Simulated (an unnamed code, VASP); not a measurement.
**One calculation of ZnS, two programs**

File INCAR:

```
PREC = Accurate ; ENCUT = 500
EDIFF = 1E-6 ; ISMEAR = -1
SIGMA = 0.01 ; LREAL = False
LASPH = True ; NELM = 120
ALGO = Normal ; ISIF = 2
LWAVE = False ; LCHARG = False
GGA = PS ; NBANDS = 16
GGA_COMPAT = False
```

File KPOINTS:

```
Automatic mesh
0
Gamma
  8 8 8
```

Contents of POSCAR:

```
ZnS
1.0
    0.0000000000      2.6776035000      2.7046500000
    2.6776035000      0.0000000000      2.7046500000
    2.6776035000      2.6776035000      0.0000000000
Zn S
1 1
Direct
    0.0000000000      0.0000000000      0.0000000000
    0.7500000000      0.7500000000      0.7500000000
```

Input for the unnamed code:

```yaml
crystal:
  lattice:
    - [0.0, 2.6776035, 2.70465]
    - [2.6776035, 0.0, 2.70465]
    - [2.6776035, 2.6776035, 0.0]
  atoms:
    - { symbol: Zn, position: [0.0, 0.0, 0.0] }
    - { symbol: S, position: [0.75, 0.75, 0.75] }
kpoints:
  mp_grid: { grid: [8, 8, 8] }
  band_path:
    path:
      - [0.0, 0.0, 0.0]
      - [0.5, 0.0, 0.5]
      - [0.75, 0.25, 0.5]
      - [0.5, 0.5, 0.5]
      - [0.0, 0.0, 0.0]
      - [0.5, 0.5, 0.0]
      - [0.6274875, 0.6274875, 0.254975]
      - [0.3725125, 0.3725125, 0.745025]
      - [0.0, 0.0, 0.0]
    npoints: 5
scf:
  occupations: { method: fermi_dirac, width: 0.01 }
hamiltonian:
  xc: pbesol
  pseudopotentials: { kind: all_electron, lapw: { basis_error: 0.00025 } }
output:
  forces: true
  stress: true
  eigenvalues: true
```

Change from the starting cell: equal xx and yy strain of -1 %.

Alike in both runs: task single point; functional PBEsol; k mesh 8 × 8 × 8; occupations fermi-dirac, width 0.01 eV; no spin polarisation.

|  | VASP | unnamed code |
| --- | --- | --- |
| version | VASP 6.6.1 | unnamed code |
| potentials or method | VASP PAW PBE potentials, release 64 (Zn, S), cutoff 500 eV | all-electron LAPW, scalar-relativistic |

|  | VASP | unnamed code | unnamed code less VASP |
| --- | --- | --- | --- |
| gap on the k mesh at the Fermi level (eV) | 2.04 | 2.04 | -0.003 |
| pressure (GPa) | -0.5 | -0.7 | -0.18 |
| traceless stress, the component that is largest in VASP (GPa) | -0.29 | -0.29 | -0.003 |

VASP's potentials were made for PBE, not for PBEsol. The unnamed code ran all-electron here, and VASP with PAW potentials.

Run times:

- unnamed code: 26 s of wall time on 1 thread of an Arm Neoverse V2, started by `dft run input.yaml --threads 1 --pin off --max-ram 3072MiB --backend cpu --events-out ev --progress --plain --runs-dir out`.

Each run was timed once on a host shared with other jobs, which can slow it. A time includes anything else that the run computed. The unnamed code was a development build. These times show the scale of the cost.
